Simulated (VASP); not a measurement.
# TaAs3 (Pm-3m) in VASP: a series of runs

TaAs3 is run at these levels: PBE; tasks: single point, relaxation of cell and atoms.

Everything below comes from runs of VASP 6.6.1. Logs are shortened: lines on timing, memory, paths and dates and some standing lists are left out, and cuts for length are marked.

**1. The cell of the first run**

The structure is cubic, space group Pm-3m (No. 221). The conventional cell has a = 4.187 Å, b = 4.187 Å, c = 4.187 Å, α = 90.00°, β = 90.00°, γ = 90.00°. Ta (site symmetry m-3m) has 12 As at 2.96 Å within 3.9 Å. As (site symmetry 4/mmm) has 4 Ta at 2.96 Å and 8 As at 2.96 Å within 3.9 Å.

The cell was generated, and may not be a known phase.

**2. Single point, PBE**

INCAR reads:

```
SYSTEM = TaAs3
PREC = Accurate
ENCUT = 500
EDIFF = 1E-6
ISMEAR = 0
SIGMA = 0.2
LREAL = .FALSE.
LASPH = .TRUE.
NELM = 120
ALGO = Normal
ISIF = 2
LWAVE = .FALSE.
LCHARG = .TRUE.
GGA = PE
LELF = .TRUE.
LVHAR = .TRUE.
NBANDS = 21
GGA_COMPAT = .FALSE.
```

KPOINTS reads:

```
Automatic mesh
0
G
  5 5 5
  0 0 0
```

POSCAR reads:

```
TaAs3
1.0
    4.1866826759      0.0000000000      0.0000000000
    0.0000000000      4.1866826759      0.0000000000
    0.0000000000      0.0000000000      4.1866826759
Ta As
1 3
Direct
    0.0000000000      0.0000000000      0.0000000000
    0.0000000000      0.5000000000      0.5000000000
    0.5000000000      0.0000000000      0.5000000000
    0.5000000000      0.5000000000      0.0000000000
```

Potentials or basis: VASP PAW PBE potentials, release 64 (Ta_pv, As).

On the command line:

```bash
$ cat potpaw_PBE.64/Ta_pv/POTCAR potpaw_PBE.64/As/POTCAR > POTCAR
$ mpirun -np 1 vasp_std > vasp.out
```

OUTCAR:

```text
SYSTEM = TaAs3
   PREC = Accurate
   ENCUT = 500
   EDIFF = 1E-6
   ISMEAR = 0
   LREAL = .FALSE.
   LASPH = .TRUE.
   NELM = 120
   ISIF = 2
   GGA = PE

 ion  position               nearest neighbor table
   1  0.000  0.000  0.000-   2 2.96   3 2.96   4 2.96   2 2.96   3 2.96   2 2.96   4 2.96   2 2.96
                             3 2.96   4 2.96   3 2.96   4 2.96
   2  0.000  0.500  0.500-   1 2.96   1 2.96   1 2.96   1 2.96
   3  0.500  0.000  0.500-   1 2.96   1 2.96   1 2.96   1 2.96
   4  0.500  0.500  0.000-   1 2.96   1 2.96   1 2.96   1 2.96

  LATTYP: Found a simple cubic cell.
 ALAT       =     4.1866826759

  Lattice vectors:

 A1 = (   4.1866826759,   0.0000000000,   0.0000000000)
 A2 = (   0.0000000000,   4.1866826759,   0.0000000000)
 A3 = (   0.0000000000,   0.0000000000,   4.1866826759)

Analysis of symmetry for initial positions (statically):
=====================================================================
 Subroutine PRICEL returns:
 Original cell was already a primitive cell.

 Routine SETGRP: Setting up the symmetry group for a
 simple cubic supercell.

 Subroutine GETGRP returns: Found 48 space group operations
 (whereof 48 operations were pure point group operations)
 out of a pool of 48 trial point group operations.

The static configuration has the point symmetry O_h .

Analysis of symmetry for dynamics (positions and initial velocities):
=====================================================================
 Subroutine PRICEL returns:
 Original cell was already a primitive cell.

 Routine SETGRP: Setting up the symmetry group for a
 simple cubic supercell.

 Subroutine GETGRP returns: Found 48 space group operations
 (whereof 48 operations were pure point group operations)
 out of a pool of 48 trial point group operations.

The dynamic configuration has the point symmetry O_h .

 Subroutine INISYM returns: Found 48 space group operations
 (whereof 48 operations are pure point group operations),
 and found     1 'primitive' translations

----------------------------------------------------------------------------------------

                                     Primitive cell

  volume of cell :      73.3855

  direct lattice vectors                    reciprocal lattice vectors
     4.186682676  0.000000000  0.000000000     0.238852590  0.000000000  0.000000000
     0.000000000  4.186682676  0.000000000     0.000000000  0.238852590  0.000000000
     0.000000000  0.000000000  4.186682676     0.000000000  0.000000000  0.238852590

  length of vectors
     4.186682676  4.186682676  4.186682676     0.238852590  0.238852590  0.238852590

  position of ions in fractional coordinates (direct lattice)
     0.000000000  0.000000000  0.000000000
     0.000000000  0.500000000  0.500000000
     0.500000000  0.000000000  0.500000000
     0.500000000  0.500000000  0.000000000

  ion indices of the primitive-cell ions
   primitive index   ion index
                 1           1
                 2           2
                 3           3
                 4           4

----------------------------------------------------------------------------------------

 KPOINTS: Automatic mesh

Automatic generation of k-mesh.
 Grid dimensions read from file:
 generate k-points for:    5    5    5

 Generating k-lattice:

  Cartesian coordinates                     Fractional coordinates (reciprocal lattice)
     0.047770518  0.000000000  0.000000000     0.200000000  0.000000000  0.000000000
     0.000000000  0.047770518  0.000000000     0.000000000  0.200000000  0.000000000
     0.000000000  0.000000000  0.047770518     0.000000000  0.000000000  0.200000000

  Length of vectors
     0.047770518  0.047770518  0.047770518

  Shift w.r.t. Gamma in fractional coordinates (k-lattice)
     0.000000000  0.000000000  0.000000000

 Subroutine IBZKPT returns following result:
 ===========================================

 Found     10 irreducible k-points:

 Following reciprocal coordinates:
            Coordinates               Weight
  0.000000  0.000000  0.000000      1.000000
  0.200000  0.000000  0.000000      6.000000
  0.400000  0.000000  0.000000      6.000000
  0.200000  0.200000  0.000000     12.000000
  0.400000  0.200000  0.000000     24.000000
  0.400000  0.400000  0.000000     12.000000
  0.200000  0.200000  0.200000      8.000000
  0.400000  0.200000  0.200000     24.000000
  0.400000  0.400000  0.200000     24.000000
  0.400000  0.400000  0.400000      8.000000
   k-points           NKPTS =     10   k-points in BZ     NKDIM =     10   number of bands    NBANDS=     21
   number of dos      NEDOS =    301   number of ions     NIONS =      4
   total plane-waves  NPLWV =  32768
   dimension x,y,z NGX =    32 NGY =   32 NGZ =   32
   dimension x,y,z NGXF=    64 NGYF=   64 NGZF=   64
   ions per type =               1   3
   NGX,Y,Z   is equivalent  to a cutoff of  12.71, 12.71, 12.71 a.u.
   NGXF,Y,Z  is equivalent  to a cutoff of  25.41, 25.41, 25.41 a.u.
 SYSTEM =  TaAs3
   PREC   = accura    normal or accurate (medium, high low for compatibility)
   ISTART =      0    job   : 0-new  1-cont  2-samecut
   ICHARG =      2    charge: 1-file 2-atom 10-const
   ISPIN  =      1    spin polarized calculation?
   LNONCOLLINEAR =      F non collinear calculations
   LSORBIT =      F    spin-orbit coupling
   LASPH  =      T    aspherical Exc in radial PAW
   ENCUT  =  500.0 eV  36.75 Ry    6.06 a.u.   7.63  7.63  7.63*2*pi/ulx,y,z
   NELM   =    120;   NELMIN=  2; NELMDL= -5     # of ELM steps
   EDIFF  = 0.1E-05   stopping-criterion for ELM
   LREAL  =      F    real-space projection
   EDIFFG = 0.1E-04   stopping-criterion for IOM
   NSW    =      0    number of steps for IOM
   IBRION =     -1    ionic relax: 0-MD 1-quasi-New 2-CG
   NFREE  =      0    steps in history (QN), initial steepest desc. (CG)
   ISIF   =      2    stress and relaxation
   ISYM   =      2    0-nonsym 1-usesym 2-fastsym
   POTIM  = 0.5000    time-step for ionic-motion
   TEBEG  =    0.0;   TEEND  =   0.0 temperature during run
   PSTRESS=    0.0 pullay stress
   NELECT =      26.0000    total number of electrons
   NUPDOWN=      -1.0000    fix difference up-down
   EMIN   =  10.00;   EMAX   =-10.00  energy-range for DOS
   EFERMI =   0.00;   METHOD = LEGACY
   ISMEAR =     0;   SIGMA  =   0.20  broadening in eV -4-tet -1-fermi 0-gaus
   EFERMI_NEDOS =   21; number of points for ismear=-14 and -15
   IALGO  =     38    algorithm
   IMIX   =      4    mixing-type and parameters
     AMIX     =   0.40;   BMIX     =  1.00
     AMIX_MAG =   1.60;   BMIX_MAG =  1.00
  volume/ion in A,a.u.               =      18.35       123.81
  Fermi-wavevector in a.u.,A,eV,Ry     =   1.158411  2.189079 18.257867  1.341915
  Thomas-Fermi vector in A             =   2.295013
   LORBIT       =      0    0 simple, 1 ext, 2 COOP (PROOUT), +10 PAW based schemes
   GGA     = PE    functional components
   LHFCALC =     F    Hartree Fock is set to
   AEXX    =    0.0000 exact exchange contribution
   IVDW    =     0    specifies the selected vdW correction
   LEPSILON=     F    determine dielectric tensor
   LRPA    =     F    only Hartree local field effects (RPA)
 non-spin polarized calculation
 Gauss-broadening in eV      SIGMA  =   0.20
  energy-cutoff  :      500.00
  volume of cell :       73.39
 maximum number of plane-waves:      1876
 NGX is ok and might be reduce to    32

 number of electron      25.9999996 magnetization

 Free energy of the ion-electron system (eV)
  ---------------------------------------------------
  ext. energy  EPLUGINS =         0.00000000
  ---------------------------------------------------
  free energy    TOTEN  =       -23.90672709 eV

  energy without entropy =      -23.81855687  energy(sigma->0) =      -23.86264198

 E-fermi :   7.1489     XC(G=0): -11.3362

 val. band max:        7.0823188317   @ k =   0.2000   0.0000   0.0000
 cond. band min:       7.1811663565   @ k =   0.4000   0.2000   0.0000
 fundamental gap:      0.0988475248
 Fermi energy:         7.1488937531

 k-point     1 :       0.0000    0.0000    0.0000
  band No.  band energies     occupation
      1     -28.3713      2.00000
      2     -28.3713      2.00000
      3     -28.3713      2.00000
      4      -7.8789      2.00000
      5      -2.1743      2.00000
      6      -2.1743      2.00000
[... 13 lines left out ...]
     20      10.2363      0.00000
     21      10.2363      0.00000

 k-point     2 :       0.2000    0.0000    0.0000
  band No.  band energies     occupation
      1     -28.3769      2.00000
      2     -28.3706      2.00000
      3     -28.3706      2.00000
      4      -7.5534      2.00000
      5      -3.1713      2.00000
      6      -1.9997      2.00000
[... 13 lines left out ...]
     20       9.6154      0.00000
     21       9.6622      0.00000

 k-point     3 :       0.4000    0.0000    0.0000
  band No.  band energies     occupation
      1     -28.3859      2.00000
      2     -28.3695      2.00000
      3     -28.3695      2.00000
      4      -6.6632      2.00000
      5      -4.8402      2.00000
      6      -1.6556      2.00000
[... 13 lines left out ...]
     20      11.3405      0.00000
     21      11.4268      0.00000

 k-point     4 :       0.2000    0.2000    0.0000
  band No.  band energies     occupation
      1     -28.3762      2.00000
      2     -28.3761      2.00000
      3     -28.3699      2.00000
      4      -7.2385      2.00000
      5      -3.2548      2.00000
      6      -2.6375      2.00000
[... 13 lines left out ...]
     20       9.9984      0.00000
     21      11.0591      0.00000

 k-point     5 :       0.4000    0.2000    0.0000
  band No.  band energies     occupation
      1     -28.3852      2.00000
      2     -28.3750      2.00000
      3     -28.3688      2.00000
      4      -6.3817      2.00000
      5      -4.6147      2.00000
      6      -2.5357      2.00000
[... 13 lines left out ...]
     20      11.0341      0.00000
     21      12.5734      0.00000

 k-point     6 :       0.4000    0.4000    0.0000
  band No.  band energies     occupation
      1     -28.3840      2.00000
      2     -28.3840      2.00000
      3     -28.3677      2.00000
      4      -5.6088      2.00000
      5      -4.2648      2.00000
      6      -3.8793      2.00000
[... 13 lines left out ...]
     20      11.9000      0.00000
     21      12.9725      0.00000

 k-point     7 :       0.2000    0.2000    0.2000
  band No.  band energies     occupation
      1     -28.3756      2.00000
      2     -28.3754      2.00000
      3     -28.3754      2.00000
      4      -6.9345      2.00000
      5      -3.1367      2.00000
      6      -3.1367      2.00000
[... 13 lines left out ...]
     20      11.3959      0.00000
     21      11.3959      0.00000

 k-point     8 :       0.4000    0.2000    0.2000
  band No.  band energies     occupation
      1     -28.3844      2.00000
      2     -28.3744      2.00000
      3     -28.3743      2.00000
      4      -6.1113      2.00000
      5      -4.4329      2.00000
      6      -2.9181      2.00000
[... 13 lines left out ...]
     20      11.8838      0.00000
     21      12.1104      0.00000

 k-point     9 :       0.4000    0.4000    0.2000
  band No.  band energies     occupation
      1     -28.3833      2.00000
      2     -28.3833      2.00000
      3     -28.3733      2.00000
      4      -5.3744      2.00000
      5      -4.1850      2.00000
      6      -3.8495      2.00000
[... 13 lines left out ...]
     20      11.5573      0.00000
     21      12.0974      0.00000

 k-point    10 :       0.4000    0.4000    0.4000
  band No.  band energies     occupation
      1     -28.3822      2.00000
      2     -28.3822      2.00000
      3     -28.3822      2.00000
      4      -4.7676      2.00000
      5      -4.0422      2.00000
      6      -4.0422      2.00000
[... 13 lines left out ...]
     20      11.5422      0.00000
     21      11.5422      0.00000

------------------------ aborting loop because EDIFF is reached ----------------------------------------

  FORCE on cell =-STRESS in cart. coord.  units (eV):
  Direction    XX          YY          ZZ          XY          YZ          ZX
  --------------------------------------------------------------------------------------
  -------------------------------------------------------------------------------------
  Total       -0.1640765     -0.1640765     -0.1640765     -0.0000000     -0.0000000      0.0000000
  in kB       -3.5821757     -3.5821757     -3.5821757     -0.0000000     -0.0000000      0.0000000
  external PRESSURE =      -3.5821757 kB  Pullay stress =       0.0000000 kB

 VOLUME and BASIS-vectors are now :
 -----------------------------------------------------------------------------
  energy-cutoff  :      500.00
  volume of cell :       73.39
      direct lattice vectors                 reciprocal lattice vectors
     4.186682676  0.000000000  0.000000000     0.238852590  0.000000000  0.000000000
     0.000000000  4.186682676  0.000000000     0.000000000  0.238852590  0.000000000
     0.000000000  0.000000000  4.186682676     0.000000000  0.000000000  0.238852590

 POSITION                                       TOTAL-FORCE (eV/Angst)
 -----------------------------------------------------------------------------------
      0.00000      0.00000      0.00000         0.000000      0.000000      0.000000
      0.00000      2.09334      2.09334         0.000000      0.000000      0.000000
      2.09334      0.00000      2.09334         0.000000      0.000000      0.000000
      2.09334      2.09334      0.00000         0.000000      0.000000      0.000000
 -----------------------------------------------------------------------------------
    total drift:                                0.000000     -0.000000     -0.000000

  FREE ENERGIE OF THE ION-ELECTRON SYSTEM (eV)
  ---------------------------------------------------
  free  energy   TOTEN  =       -23.9067270910 eV

  energy  without entropy=      -23.8185568702  energy(sigma->0) =      -23.86264198
```

It took 26 s on 1 thread of Intel Xeon 8481C, shared host; peak memory 0.18 GiB.

What came out:

```yaml
Free_energy: -23.9067 eV
Pressure: -0.4 GPa
Band_gap_on_the_k_mesh: zero (bands 13 and 14 overlap by 0.80 eV)
```

Caveat: spin-orbit coupling is left out, which moves the levels of the heavy elements.

**3. Relaxation of cell and atoms, PBE**

This run uses another cell than the first one, of 20.76 Å³/atom.

INCAR reads:

```
ALGO     = Normal         # electronic algorithm
EDIFF    = 1E-7           # SCF threshold, eV
EDIFFG   = -0.08          # ionic threshold
ENCUT    = 500            # plane-wave cutoff, eV
GGA      = PE             # functional
GGA_COMPAT= False        
IBRION   = 2              # ionic algorithm
ISIF     = 3              # what is computed and relaxed
ISMEAR   = 0              # smearing method
LASPH    = True           # aspherical terms in the spheres
LCHARG   = False          # write CHGCAR
LREAL    = False          # projectors in reciprocal space
LWAVE    = False          # write WAVECAR
NELM     = 120            # most SCF steps
NELMIN   = 4            
NSW      = 36             # ionic steps
PREC     = Accurate       # precision mode
SIGMA    = 0.2            # smearing width, eV
```

KPOINTS reads:

```
k-points
0
Gamma
  5 5 5
```

POSCAR reads:

```
TaAs3
1.0
    4.3630171400      0.0000000000      0.0000000000
    0.0000000000      4.3630171400      0.0000000000
    0.0000000000      0.0000000000      4.3630171400
Ta As
1 3
Direct
    0.0000000000      0.0000000000      0.0000000000
    0.0000000000      0.5000000000      0.5000000000
    0.5000000000      0.0000000000      0.5000000000
    0.5000000000      0.5000000000      0.0000000000
```

Potentials or basis: VASP PAW PBE potentials, release 64 (Ta_pv, As).

On the command line:

```bash
$ cat potpaw_PBE.64/Ta_pv/POTCAR potpaw_PBE.64/As/POTCAR > POTCAR
$ mpirun -np 1 vasp_std > vasp.out
```

Wall time 36 s (1 thread of Intel Xeon (Emerald Rapids), shared host); peak memory 0.19 GiB.

Results (log left out):

```yaml
Free_energy: -23.9076 eV
Relaxed_volume: 18.30 Å³/atom
Relaxed_cell: a = 4.183 Å, b = 4.183 Å, c = 4.183 Å, α = 90.00°, β = 90.00°, γ = 90.00°
Space_group_after_relaxing_to_0.1_Å: Pm-3m (No. 221)
Energy_gained_by_relaxing: 91.7 meV/atom
Ionic_steps: 3
Pressure_after_relaxing: -0.1 GPa
Band_gap_on_the_k_mesh: zero (bands 13 and 14 overlap by 0.81 eV)
```

Step by step:
| step | energy change (eV) | largest force (eV/Å) | pressure (GPa) | volume (Å³) |
| --- | --- | --- | --- | --- |
| 1 | 0.0000 | 0.0000 | -10.59 | 83.05 |
| 2 | -0.2024 | 0.0000 | 10.22 | 67.63 |
| 3 | -0.3666 | 0.0000 | -0.09 | 73.21 |

Final structure:
```
CELL_PARAMETERS angstrom
4.18337 0.00000 0.00000
0.00000 4.18337 0.00000
0.00000 0.00000 4.18337
ATOMIC_POSITIONS crystal
Ta 0.00000 0.00000 0.00000
As 0.00000 0.50000 0.50000
As 0.50000 0.00000 0.50000
As 0.50000 0.50000 0.00000
```

Levels at points of the mesh, in eV from the Fermi level:
```
           k point  band 11  band 12  band 13  band 14  band 15  band 16
(0.00, 0.00, 0.00)    -0.53    -0.53    -0.43    -0.20    -0.20     0.08
```

Caveat: the highest band is partly filled, so the run has too few bands; spin-orbit coupling is left out, which moves the levels of the heavy elements.

The gap in the log of VASP goes by the Fermi energy; the results here count the filled bands.